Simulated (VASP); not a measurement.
# SbS2 (Cmcm) in VASP: a series of runs

Runs on SbS2. Level: PBE. Tasks: relaxation of cell and atoms.

Everything below comes from runs of VASP 6.6.1. Logs are shortened: lines on timing, memory, paths and dates and some standing lists are left out, and cuts for length are marked.

**1. The cell of the first run**

It takes space group Cmcm (No. 63, orthorhombic). Conventional cell: a = 10.054 Å, b = 5.096 Å, c = 5.137 Å, α = 90.00°, β = 90.00°, γ = 90.00°. Within 3.5 Å of Sb (site symmetry m2m) lie 8 S at 2.69 to 3.13 Å and 2 Sb at 3.43 Å. S (site symmetry m) has 4 Sb at 2.69 to 3.13 Å and 7 S at 2.79 to 3.46 Å within 3.5 Å.

**2. Relaxation of cell and atoms, PBE**

The input, INCAR:

```
SYSTEM = SbS2
PREC = Accurate
ENCUT = 600
EDIFF = 1E-7
ISMEAR = 0
SIGMA = 0.1
LREAL = .FALSE.
LASPH = .TRUE.
NELM = 100
ALGO = Normal
ISIF = 3
LWAVE = .FALSE.
LCHARG = .FALSE.
GGA = PE
IBRION = 2
NSW = 100
EDIFFG = -0.01
```

The input, KPOINTS:

```
regular mesh
0
G
  8 8 8
  0 0 0
```

The input, POSCAR:

```
SbS2
1.0
    5.0268365716     -2.5481401846      0.0000000000
    5.0268365716      2.5481401846      0.0000000000
    0.0000000000      0.0000000000      5.1369253411
Sb S
2 4
Direct
    0.7231287994      0.2768712006      0.7500000000
    0.2768712006      0.7231287994      0.2500000000
    0.8665233430      0.4110677516      0.2500000000
    0.5889322484      0.1334766570      0.2500000000
    0.4110677516      0.8665233430      0.7500000000
    0.1334766570      0.5889322484      0.7500000000
```

Potentials or basis: VASP PAW PBE potentials, release 64 (Sb, S).

On the command line:

```sh
cat potpaw_PBE.64/Sb/POTCAR potpaw_PBE.64/S/POTCAR > POTCAR
mpirun -np 1 vasp_std > vasp.out
```

OUTCAR:

```text
SYSTEM = SbS2
   PREC = Accurate
   ENCUT = 600
   EDIFF = 1E-7
   ISMEAR = 0
   LREAL = .FALSE.
   LASPH = .TRUE.
   NELM = 100
   ISIF = 3
   GGA = PE
   IBRION = 2
   NSW = 100
   EDIFFG = -0.01

 ion  position               nearest neighbor table
   1  0.723  0.277  0.750-   5 2.69   6 2.69   4 2.92   3 2.92   4 2.92   3 2.92   6 3.13   5 3.13
                             2 3.43   2 3.43
   2  0.277  0.723  0.250-   3 2.69   4 2.69   6 2.92   5 2.92   6 2.92   5 2.92   3 3.13   4 3.13
                             1 3.43   1 3.43
   3  0.867  0.411  0.250-   2 2.69   4 2.79   1 2.92   1 2.92   2 3.13
   4  0.589  0.133  0.250-   2 2.69   3 2.79   1 2.92   1 2.92   2 3.13
   5  0.411  0.867  0.750-   1 2.69   6 2.79   2 2.92   2 2.92   1 3.13
   6  0.133  0.589  0.750-   1 2.69   5 2.79   2 2.92   2 2.92   1 3.13

  LATTYP: Found a base centered orthorhombic cell.
 ALAT       =     5.0962803692
 B/A-ratio  =     1.9727472617
 C/A-ratio  =     1.0079754191

  Lattice vectors:

 A1 = (  -5.0268365716,  -2.5481401846,   0.0000000000)
 A2 = (   5.0268365716,  -2.5481401846,   0.0000000000)
 A3 = (   0.0000000000,   0.0000000000,   5.1369253411)

Analysis of symmetry for initial positions (statically):
=====================================================================
 Subroutine PRICEL returns:
 Original cell was already a primitive cell.

 Routine SETGRP: Setting up the symmetry group for a
 base centered orthorhombic supercell.

 Subroutine GETGRP returns: Found  8 space group operations
 (whereof  4 operations were pure point group operations)
 out of a pool of  8 trial point group operations.

The static configuration has the point symmetry C_2h.
 The point group associated with its full space group is D_2h.

Analysis of symmetry for dynamics (positions and initial velocities):
=====================================================================
 Subroutine PRICEL returns:
 Original cell was already a primitive cell.

 Routine SETGRP: Setting up the symmetry group for a
 base centered orthorhombic supercell.

 Subroutine GETGRP returns: Found  8 space group operations
 (whereof  4 operations were pure point group operations)
 out of a pool of  8 trial point group operations.

The dynamic configuration has the point symmetry C_2h.
 The point group associated with its full space group is D_2h.

 Subroutine INISYM returns: Found  8 space group operations
 (whereof  4 operations are pure point group operations),
 and found     1 'primitive' translations

----------------------------------------------------------------------------------------

                                     Primitive cell

  volume of cell :     131.5986

  direct lattice vectors                    reciprocal lattice vectors
     5.026836572 -2.548140185  0.000000000     0.099466134 -0.196221543  0.000000000
     5.026836572  2.548140185  0.000000000     0.099466134  0.196221543  0.000000000
     0.000000000  0.000000000  5.136925341     0.000000000  0.000000000  0.194668977

  length of vectors
     5.635787817  5.635787817  5.136925341     0.219991832  0.219991832  0.194668977

  position of ions in fractional coordinates (direct lattice)
     0.723128799  0.276871201  0.750000000
     0.276871201  0.723128799  0.250000000
     0.866523343  0.411067752  0.250000000
     0.588932248  0.133476657  0.250000000
     0.411067752  0.866523343  0.750000000
     0.133476657  0.588932248  0.750000000

  ion indices of the primitive-cell ions
   primitive index   ion index
                 1           1
                 2           2
                 3           3
                 4           4
                 5           5
                 6           6

----------------------------------------------------------------------------------------

 KPOINTS: regular mesh

Automatic generation of k-mesh.
 Grid dimensions read from file:
 generate k-points for:    8    8    8

 Generating k-lattice:

  Cartesian coordinates                     Fractional coordinates (reciprocal lattice)
     0.012433267 -0.024527693  0.000000000     0.125000000  0.000000000  0.000000000
     0.012433267  0.024527693  0.000000000     0.000000000  0.125000000  0.000000000
     0.000000000  0.000000000  0.024333622     0.000000000  0.000000000  0.125000000

  Length of vectors
     0.027498979  0.027498979  0.024333622

  Shift w.r.t. Gamma in fractional coordinates (k-lattice)
     0.000000000  0.000000000  0.000000000

 Subroutine IBZKPT returns following result:
 ===========================================

 Found    105 irreducible k-points:

 Following reciprocal coordinates:
            Coordinates               Weight
  0.000000  0.000000  0.000000      1.000000
  0.125000  0.000000  0.000000      4.000000
  0.250000  0.000000  0.000000      4.000000
  0.375000  0.000000  0.000000      4.000000
  0.500000  0.000000  0.000000      2.000000
  0.125000  0.125000  0.000000      2.000000
[... 16 lines left out ...]
  0.125000  0.000000  0.125000      8.000000
  0.250000  0.000000  0.125000      8.000000
 [... further k-points ...]
   k-points           NKPTS =    105   k-points in BZ     NKDIM =    105   number of bands    NBANDS=     21
   number of dos      NEDOS =    301   number of ions     NIONS =      6
   total plane-waves  NPLWV =  96768
   dimension x,y,z NGX =    48 NGY =   48 NGZ =   42
   dimension x,y,z NGXF=    96 NGYF=   96 NGZF=   84
   ions per type =               2   4
   NGX,Y,Z   is equivalent  to a cutoff of  14.16, 14.16, 13.59 a.u.
   NGXF,Y,Z  is equivalent  to a cutoff of  28.32, 28.32, 27.18 a.u.
 SYSTEM =  SbS2
   PREC   = accura    normal or accurate (medium, high low for compatibility)
   ISTART =      0    job   : 0-new  1-cont  2-samecut
   ICHARG =      2    charge: 1-file 2-atom 10-const
   ISPIN  =      1    spin polarized calculation?
   LNONCOLLINEAR =      F non collinear calculations
   LSORBIT =      F    spin-orbit coupling
   LASPH  =      T    aspherical Exc in radial PAW
   ENCUT  =  600.0 eV  44.10 Ry    6.64 a.u.  11.26 11.26 10.26*2*pi/ulx,y,z
   NELM   =    100;   NELMIN=  2; NELMDL= -5     # of ELM steps
   EDIFF  = 0.1E-06   stopping-criterion for ELM
   LREAL  =      F    real-space projection
   EDIFFG = -.1E-01   stopping-criterion for IOM
   NSW    =    100    number of steps for IOM
   IBRION =      2    ionic relax: 0-MD 1-quasi-New 2-CG
   NFREE  =      1    steps in history (QN), initial steepest desc. (CG)
   ISIF   =      3    stress and relaxation
   ISYM   =      2    0-nonsym 1-usesym 2-fastsym
   POTIM  = 0.5000    time-step for ionic-motion
   TEBEG  =    0.0;   TEEND  =   0.0 temperature during run
   PSTRESS=    0.0 pullay stress
   NELECT =      34.0000    total number of electrons
   NUPDOWN=      -1.0000    fix difference up-down
   EMIN   =  10.00;   EMAX   =-10.00  energy-range for DOS
   EFERMI =   0.00;   METHOD = LEGACY
   ISMEAR =     0;   SIGMA  =   0.10  broadening in eV -4-tet -1-fermi 0-gaus
   EFERMI_NEDOS =   21; number of points for ismear=-14 and -15
   IALGO  =     38    algorithm
   IMIX   =      4    mixing-type and parameters
     AMIX     =   0.40;   BMIX     =  1.00
     AMIX_MAG =   1.60;   BMIX_MAG =  1.00
  volume/ion in A,a.u.               =      21.93       148.01
  Fermi-wavevector in a.u.,A,eV,Ry     =   1.042679  1.970378 14.791980  1.087180
  Thomas-Fermi vector in A             =   2.177355
   LORBIT       =      0    0 simple, 1 ext, 2 COOP (PROOUT), +10 PAW based schemes
   GGA     = PE    functional components
   LHFCALC =     F    Hartree Fock is set to
   AEXX    =    0.0000 exact exchange contribution
   IVDW    =     0    specifies the selected vdW correction
   LEPSILON=     F    determine dielectric tensor
   LRPA    =     F    only Hartree local field effects (RPA)
 conjugate gradient relaxation of ions
 non-spin polarized calculation
 Gauss-broadening in eV      SIGMA  =   0.10
  energy-cutoff  :      600.00
  volume of cell :      131.60
 maximum number of plane-waves:      4420
 NGX is ok and might be reduce to    48

--------------------------------------- Ionic step        1  -------------------------------------------

 number of electron      34.0000001 magnetization

 Free energy of the ion-electron system (eV)
  ---------------------------------------------------
  ext. energy  EPLUGINS =         0.00000000
  ---------------------------------------------------
  free energy    TOTEN  =       -22.81482298 eV

  energy without entropy =      -22.78906098  energy(sigma->0) =      -22.80194198

------------------------ aborting loop because EDIFF is reached ----------------------------------------

  FORCE on cell =-STRESS in cart. coord.  units (eV):
  Direction    XX          YY          ZZ          XY          YZ          ZX
  --------------------------------------------------------------------------------------
  -------------------------------------------------------------------------------------
  Total       -0.5133779      0.6129199     -0.0197586      0.0000000      0.0000000      0.0000000
  in kB       -6.2502363      7.4621324     -0.2405557      0.0000000      0.0000000      0.0000000
  external PRESSURE =       0.3237801 kB  Pullay stress =       0.0000000 kB
[... 27 lines left out ...]
--------------------------------------- Ionic step        2  -------------------------------------------

 number of electron      34.0000001 magnetization

 E-fermi :   6.1054     XC(G=0): -10.0042

 val. band max:        6.0978481183   @ k =   0.5000   0.1250   0.2500
 cond. band min:       6.1086800506   @ k =   0.1250   0.1250   0.2500
 fundamental gap:      0.0108319323
 Fermi energy:         6.1053973203

 k-point     1 :       0.0000    0.0000    0.0000
  band No.  band energies     occupation
      1      -8.5868      2.00000
      2      -6.2765      2.00000
      3      -5.4041      2.00000
      4      -4.9743      2.00000
      5      -1.9796      2.00000
      6      -1.6433      2.00000
[... 565 lines left out ...]
     20       8.4360      0.00000
     21       8.8377      0.00000

 [... further k-points ...]

------------------------ aborting loop because EDIFF is reached ----------------------------------------

  FORCE on cell =-STRESS in cart. coord.  units (eV):
  Direction    XX          YY          ZZ          XY          YZ          ZX
  --------------------------------------------------------------------------------------
  -------------------------------------------------------------------------------------
  Total       -0.3654388      0.4708586      0.0044419      0.0000000      0.0000000      0.0000000
  in kB       -4.4463565      5.7290172      0.0540455      0.0000000      0.0000000      0.0000000
  external PRESSURE =       0.4455687 kB  Pullay stress =       0.0000000 kB
[... 61 lines left out ...]
  FREE ENERGIE OF THE ION-ELECTRON SYSTEM (eV)
  ---------------------------------------------------
  free  energy   TOTEN  =       -22.8271138531 eV

  energy  without entropy=      -22.8014789082  energy(sigma->0) =      -22.81429638

[... ionic steps 4 to 28 ...]

--------------------------------------- Ionic step       29  -------------------------------------------

 number of electron      34.0000003 magnetization

------------------------ aborting loop because EDIFF is reached ----------------------------------------
[... 75 lines left out ...]
--------------------------------------- Ionic step       31  -------------------------------------------

 number of electron      34.0000003 magnetization

 Free energy of the ion-electron system (eV)
  ---------------------------------------------------
  ext. energy  EPLUGINS =         0.00000000
  ---------------------------------------------------
  free energy    TOTEN  =       -22.83696374 eV

  energy without entropy =      -22.80405087  energy(sigma->0) =      -22.82050731

 E-fermi :   5.6657     XC(G=0):  -9.6950

 val. band max:        5.6644245551   @ k =  -0.1250   0.1250   0.1250
 cond. band min:       5.6697301902   @ k =   0.5000   0.0000   0.1250
 fundamental gap:      0.0053056351
 Fermi energy:         5.6657072117

 k-point     1 :       0.0000    0.0000    0.0000
  band No.  band energies     occupation
      1      -9.1728      2.00000
      2      -6.9945      2.00000
      3      -6.0229      2.00000
      4      -5.5443      2.00000
      5      -2.7109      2.00000
      6      -2.2036      2.00000
[... 565 lines left out ...]
     20       7.9460      0.00000
     21       8.2300      0.00000

 [... further k-points ...]

------------------------ aborting loop because EDIFF is reached ----------------------------------------

  FORCE on cell =-STRESS in cart. coord.  units (eV):
  Direction    XX          YY          ZZ          XY          YZ          ZX
  --------------------------------------------------------------------------------------
  -------------------------------------------------------------------------------------
  Total        0.0331518      0.0544291      0.0140953      0.0000000     -0.0000000      0.0000000
  in kB        0.3824256      0.6278718      0.1625983      0.0000000     -0.0000000      0.0000000
  external PRESSURE =       0.3909652 kB  Pullay stress =       0.0000000 kB
[... 21 lines left out ...]
  FREE ENERGIE OF THE ION-ELECTRON SYSTEM (eV)
  ---------------------------------------------------
  free  energy   TOTEN  =       -22.8369637392 eV

  energy  without entropy=      -22.8040508725  energy(sigma->0) =      -22.82050731

 reached required accuracy - stopping structural energy minimisation
```

Run time: 50 min. Hardware: 1 thread of Intel Xeon 6975P-C (Granite Rapids), shared host; peak memory 0.55 GiB.

What came out:

| Quantity | Value |
| --- | --- |
| Free energy | -22.8370 eV |
| Relaxed volume | 23.15 Å³/atom |
| Relaxed cell | a = 5.719 Å, b = 5.719 Å, c = 5.170 Å, α = 90.00°, β = 90.00°, γ = 55.21° |
| Space group after relaxing (to 0.1 Å) | Cmcm (No. 63) |
| Energy gained by relaxing | 3.7 meV/atom |
| Ionic steps | 31 |
| Pressure after relaxing | 0.0 GPa |
| Largest force after relaxing | 0.006 eV/Å |
| Band gap on the k mesh | zero (bands 17 and 18 overlap by 0.93 eV) |

Forces in eV/Å, atoms in the order of the input:
```
Sb   0.000 -0.006  0.000
Sb   0.000  0.006  0.000
S   -0.001 -0.003  0.000
S    0.001 -0.003  0.000
S   -0.001  0.003  0.000
S    0.001  0.003  0.000
```

The path:
```tsv
step	energy change (eV)	largest force (eV/Å)	pressure (GPa)	volume (Å³)
1	0.0000	0.0998	0.03	131.60
2	-0.0065	0.0899	0.04	131.68
3	-0.0123	0.0609	0.04	131.80
4	-0.0127	0.0739	0.03	131.84
5	-0.0127	0.0725	0.03	131.84
6	-0.0138	0.0561	0.13	131.98
7	-0.0152	0.0184	0.35	132.32
8	-0.0153	0.0340	0.45	132.47
9	-0.0157	0.0329	0.42	132.64
10	-0.0165	0.0309	0.31	133.13
11	-0.0175	0.0353	0.11	134.13
12	-0.0167	0.0617	-0.26	136.13
13	-0.0176	0.0414	0.00	134.70
14	-0.0178	0.0399	0.00	134.75
15	-0.0182	0.0362	0.00	134.91
16	-0.0187	0.0339	0.01	135.22
17	-0.0187	0.0351	0.01	135.35
18	-0.0190	0.0323	0.01	135.47
19	-0.0198	0.0241	0.02	135.82
20	-0.0209	0.0065	0.06	136.53
21	-0.0207	0.0344	0.17	137.96
22	-0.0212	0.0102	0.10	137.14
23	-0.0214	0.0420	-0.12	137.92
24	-0.0214	0.0341	-0.08	137.75
25	-0.0218	0.0263	0.00	138.01
26	-0.0218	0.0236	0.02	138.09
27	-0.0219	0.0122	0.05	138.28
28	-0.0220	0.0049	0.07	138.45
29	-0.0220	0.0215	0.13	138.80
30	-0.0221	0.0099	0.10	138.63
31	-0.0221	0.0057	0.04	138.89
```

Final structure:
```cif
data_structure
_symmetry_space_group_name_H-M 'P 1'
_symmetry_Int_Tables_number 1
_cell_length_a 5.7194
_cell_length_b 5.7194
_cell_length_c 5.1702
_cell_angle_alpha 90.000
_cell_angle_beta 90.000
_cell_angle_gamma 55.209
_cell_volume 138.89
loop_
_atom_site_label
_atom_site_type_symbol
_atom_site_fract_x
_atom_site_fract_y
_atom_site_fract_z
_atom_site_occupancy
Sb1 Sb 0.70849 0.29151 0.75000 1
Sb2 Sb 0.29151 0.70849 0.25000 1
S1 S 0.85027 0.41693 0.25000 1
S2 S 0.58307 0.14973 0.25000 1
S3 S 0.41693 0.85027 0.75000 1
S4 S 0.14973 0.58307 0.75000 1
```

Caveat: spin-orbit coupling is left out, which moves the levels of the heavy elements.

**3. Relaxation of cell and atoms, PBE**

This run uses another cell than the first one, of 23.45 Å³/atom.

The input, INCAR:

```
SYSTEM = SbS2
PREC = Accurate
ENCUT = 600
EDIFF = 1E-7
ISMEAR = 0
SIGMA = 0.1
LREAL = .False.
LASPH = .True.
NELM = 100
ALGO = Normal
ISIF = 3
LWAVE = .False.
LCHARG = .False.
GGA = PE
IBRION = 2
NSW = 100
EDIFFG = -0.01
```

The input, KPOINTS:

```
regular mesh
0
Gamma
  8 8 8
  0 0 0
```

The input, POSCAR:

```
SbS2
1.0
    5.0976664951     -2.6645618847      0.0000000000
    5.0976664951      2.6645618847      0.0000000000
    0.0000000000      0.0000000000      5.1786609459
Sb S
2 4
Direct
    0.7066488756      0.2933511244      0.7500000000
    0.2933511244      0.7066488756      0.2500000000
    0.8477925019      0.4182722703      0.2500000000
    0.5817277297      0.1522074981      0.2500000000
    0.4182722703      0.8477925019      0.7500000000
    0.1522074981      0.5817277297      0.7500000000
```

Potentials or basis: VASP PAW PBE potentials, release 64 (Sb, S).

On the command line:

```sh
cat potpaw_PBE.64/Sb/POTCAR potpaw_PBE.64/S/POTCAR > POTCAR
mpirun -np 1 vasp_std > vasp.out
```

Run time: 8.7 min. Hardware: 1 thread of Intel Xeon 6975P-C (Granite Rapids), shared host; peak memory 0.55 GiB.

Results (log left out):

- Free energy: -22.8378 eV
- Relaxed volume: 23.38 Å³/atom
- Relaxed cell: a = 5.747 Å, b = 5.747 Å, c = 5.172 Å, α = 90.00°, β = 90.00°, γ = 55.22°
- Space group after relaxing (to 0.1 Å): Cmcm (No. 63)
- Energy gained by relaxing: 0.0 meV/atom
- Ionic steps: 6
- Pressure after relaxing: 0.0 GPa
- Largest force after relaxing: 0.005 eV/Å
- Band gap on the k mesh: zero (bands 17 and 18 overlap by 0.88 eV)

Forces in eV/Å, atoms in the order of the input:
```
Sb   0.000 -0.005  0.000
Sb   0.000  0.005  0.000
S    0.002  0.000  0.000
S   -0.002  0.000  0.000
S    0.002  0.000  0.000
S   -0.002  0.000  0.000
```

Step by step:
| step | energy change (eV) | largest force (eV/Å) | pressure (GPa) | volume (Å³) |
| --- | --- | --- | --- | --- |
| 1 | 0.0000 | 0.0251 | -0.18 | 140.68 |
| 2 | -0.0001 | 0.0322 | 0.11 | 140.16 |
| 3 | -0.0002 | 0.0157 | 0.00 | 140.36 |
| 4 | -0.0002 | 0.0151 | 0.00 | 140.36 |
| 5 | -0.0003 | 0.0117 | 0.00 | 140.34 |
| 6 | -0.0003 | 0.0052 | 0.00 | 140.30 |

Final structure:
```xyz
6
Lattice="5.0923 -2.6634 0.0000 5.0923 2.6634 0.0000 0.0000 0.0000 5.1721" Properties=species:S:1:pos:R:3 pbc="T T T"
Sb    5.0923   -1.1024    3.8791
Sb    5.0923    1.1024    1.2930
S     6.4457   -1.1440    1.2930
S     3.7388   -1.1440    1.2930
S     6.4457    1.1440    3.8791
S     3.7388    1.1440    3.8791
```

Levels at points of the mesh, in eV from the Fermi level:
```
           k point  band 15  band 16  band 17  band 18  band 19  band 20
(0.00, 0.00, 0.00)    -2.15    -1.30    -1.05    -0.09     1.43     1.75
(0.50, 0.00, 0.00)    -1.46    -0.95     0.01     0.14     1.56     2.42
(0.50, 0.50, 0.00)    -1.75    -0.90    -0.46    -0.27     1.10     1.70
(0.00, 0.00, 0.50)    -1.56    -1.56     0.60     0.60     2.00     2.00
(0.50, 0.00, 0.50)    -0.69    -0.69    -0.04    -0.04     1.29     1.29
(0.50, 0.50, 0.50)    -1.27    -1.27    -0.10    -0.10     1.44     1.44
```

Caveat: spin-orbit coupling is left out, which moves the levels of the heavy elements.
